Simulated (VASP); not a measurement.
A run of VASP 6.6.1 is set up as follows.

Contents of INCAR:

```
SYSTEM = Na2HF
PREC = Accurate ; ENCUT = 520
EDIFF = 1E-6 ; ISMEAR = 0
SIGMA = 0.1 ; LREAL = .FALSE.
LASPH = .TRUE. ; NELM = 80
ALGO = Normal ; ISIF = 2
LWAVE = .FALSE. ; LCHARG = .FALSE.
GGA = PE ; NBANDS = 32
```

KPOINTS

```
Automatic mesh
0
G
  4 4 4
  0 0 0
```

POSCAR

```
Na2HF
1.0
    3.2974192633      0.0000944342      0.0050125220
    0.0002191413      5.7116820413     -0.0031513256
    0.0091953884     -0.0032765835      5.7839602565
Na H F
4 2 2
Direct
    0.5011060338      0.1660849194      0.2540115705
    1.0008935587      0.6660872877      0.2540311994
    0.4990356259      0.1672088674      0.7460153098
    0.9989077477      0.6671892215      0.7459807061
    0.5000429373      0.4999917498     -0.0000362324
    0.9999471101     -0.0000300608     -0.0000400541
    1.0001417260      0.3334015045      0.5000106044
    0.4999252603      0.8333998440      0.5000268963
```

Potentials or basis: VASP PAW PBE potentials, release 64 (Na_pv, H, F).

Run with:

```sh
$ cat potpaw_PBE.64/Na_pv/POTCAR potpaw_PBE.64/H/POTCAR potpaw_PBE.64/F/POTCAR > POTCAR
$ mpirun -np 1 vasp_std > vasp.out
```

Problem. Estimate the pressure.

Solution. -0.2 GPa.

Problem. Predict the largest force.

Solution. 0.011 eV/Å.

Problem. Estimate the band gap on the k mesh.

Solution. 3.25 eV.

Forces on the atoms (eV/Å):
```
Na  -0.001  0.002 -0.010
Na   0.000  0.002 -0.010
Na   0.001 -0.002  0.009
Na   0.001 -0.001  0.010
H    0.000  0.000  0.001
H    0.000  0.000  0.001
F   -0.001 -0.001  0.000
F    0.000 -0.001 -0.001
```

Caveat: the k points lie up to 0.48 Å⁻¹ apart. A k mesh can miss the band edges.

Timing: the PBE single point behind this (8 atoms in its input) needed 1.7 min (wall time) on one MPI rank of Intel Xeon Platinum 8259CL (Skylake/Cascade Lake). The host was shared with other jobs.
